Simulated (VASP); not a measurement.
A run of VASP 6.6.1 is set up as follows.

File INCAR:

```
SYSTEM = PtS2
ALGO = Normal
DIPOL = 0.5 0.5 0.392
EDIFF = 1E-6
ENCUT = 520
GGA = PE
IDIPOL = 3
ISIF = 2
ISMEAR = 0
IVDW = 12
LASPH = .TRUE.
LCHARG = .FALSE.
LDIPOL = .TRUE.
LREAL = .FALSE.
LWAVE = .FALSE.
NBANDS = 31
NELM = 100
PREC = Accurate
SIGMA = 0.05
```

The input KPOINTS:

```
k-points
0
G
  9 9 1
  0 0 0
```

Contents of POSCAR:

```
PtS2
1.0
    3.5415277692      0.0000000000      0.0000000000
   -1.7707638846      3.0670530163      0.0000000000
    0.0000000000      0.0000000000     22.4670602589
S Pt
4 2
Direct
    0.6666666667      0.3333333333      0.2002932270
    0.3333333333      0.6666666667      0.3108341745
    0.3333333333      1.0000000000      0.4728491403
    0.0000000000      1.3333333333      0.5833900879
    0.0000000000      0.0000000000      0.2555637007
   -0.3333333333      0.6666666667      0.5281196141
```

Potentials or basis: VASP PAW PBE potentials, release 64 (S, Pt).

The run is started by

```console
$ cat potpaw_PBE.64/S/POTCAR potpaw_PBE.64/Pt/POTCAR > POTCAR
$ mpirun -np 1 vasp_std > vasp.out
```

**Question.** Predict the band gap on the k mesh.

**Answer.** 1.52 eV (least direct gap 1.61 eV).

**Question.** Estimate the largest force.

**Answer.** 0.058 eV/Å.

Forces in eV/Å, atoms in the order of the input:
```
S    0.003 -0.008  0.042
S    0.006 -0.019  0.007
S   -0.006  0.019 -0.007
S   -0.003  0.008 -0.042
Pt   0.000  0.011  0.056
Pt   0.000 -0.011 -0.056
```

Caveat: the cell differs from its parent crystal (layers slid over each other); spin-orbit coupling is left out, which moves the levels of the heavy elements.

Time and hardware: the PBE+D3(BJ) single point behind this (6 atoms in its input) took 2.9 min on one MPI rank of Intel Xeon 6975P-C (Granite Rapids). The host was shared with other jobs, which can slow a run.
